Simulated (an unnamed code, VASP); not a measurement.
**One calculation of GaN, two programs**

The input INCAR:

```
SYSTEM = GaN
PREC = Accurate
ENCUT = 520
EDIFF = 1E-6
ISMEAR = 0
SIGMA = 0.05
LREAL = .FALSE.
LASPH = .TRUE.
NELM = 60
ALGO = Normal
ISIF = 2
LWAVE = .FALSE.
LCHARG = .FALSE.
GGA = PE
NBANDS = 26
```

The input KPOINTS:

```
Automatic mesh
0
G
  12 12 6
  0 0 0
```

The input POSCAR:

```
GaN
1.0
    3.1799996605      0.0000000000      0.0000000000
   -1.5899998303      2.7539604900      0.0000000000
    0.0000000000      0.0000000000      5.1660000000
Ga N
2 2
Direct
    0.3214881098      0.6666666667      0.0000000000
    0.6548214431      0.3333333333      0.5000000000
    0.3922956038      0.6666666667      0.3750000000
    0.7256289371      0.3333333333      0.8750000000
```

Input for the unnamed code:

```yaml
crystal:
  lattice:
    - [3.1799996605, 0.0, 0.0]
    - [-1.5899998303, 2.75396049, 0.0]
    - [0.0, 0.0, 5.166]
  atoms:
    - { symbol: Ga, position: [0.3214881098, 0.6666666667, 0.0] }
    - { symbol: Ga, position: [0.6548214431, 0.3333333333, 0.5] }
    - { symbol: "N", position: [0.3922956038, 0.6666666667, 0.375] }
    - { symbol: "N", position: [0.7256289371, 0.3333333333, 0.875] }
basis:
  ecutwfc: 420
kpoints:
  mp_grid: { grid: [12, 12, 6] }
hamiltonian:
  xc: pbe
scf:
  occupations: { method: gaussian, width: 0.05 }
output:
  forces: true
  stress: true
  eigenvalues: true
```

Change from the starting cell: mode 7 (547.4 1/cm) frozen in, largest displacement +0.188 Å.

Alike in both runs: task single point; functional PBE; k mesh 12 × 12 × 6; occupations gaussian, width 0.05 eV; no spin polarisation.

```csv
,VASP,unnamed code
version,VASP 6.6.1,unnamed code
potentials or method,"VASP PAW PBE potentials, release 64 (Ga_d, N), cutoff 520 eV","scalar-relativistic, plane waves, PAW"
valence electrons in the cell,36,36
```

|  | VASP | unnamed code | unnamed code less VASP |
| --- | --- | --- | --- |
| gap on the k mesh at the Fermi level (eV) | 1.74 | 1.73 | -0.006 |
| least direct gap on the mesh (eV) | 1.74 | 1.73 | -0.006 |
| pressure (GPa) | 12.6 | 12.8 | +0.16 |
| traceless stress, the component that is largest in VASP (GPa) | 10.19 | 10.46 | +0.269 |
| rms of the force components (eV/Å) | 1.942 | 1.982 | +0.0400 |

Atom by atom the forces differ by 0.041 eV/Å (rms over components). With one functional, cell and mesh, what is left measures potentials, basis and numerics.

Run times:

- unnamed code: 8.4 s of wall time on 2 threads of an Arm Neoverse V2, started by `dft run input.yaml --threads 2 --pin off --max-ram 5120MiB --backend cpu --events-out ev --progress --plain --runs-dir out`.

Each time is that of a single run on a host shared with other jobs, which can slow it. A run may also have computed things that aren't shown. The unnamed code was a development build.
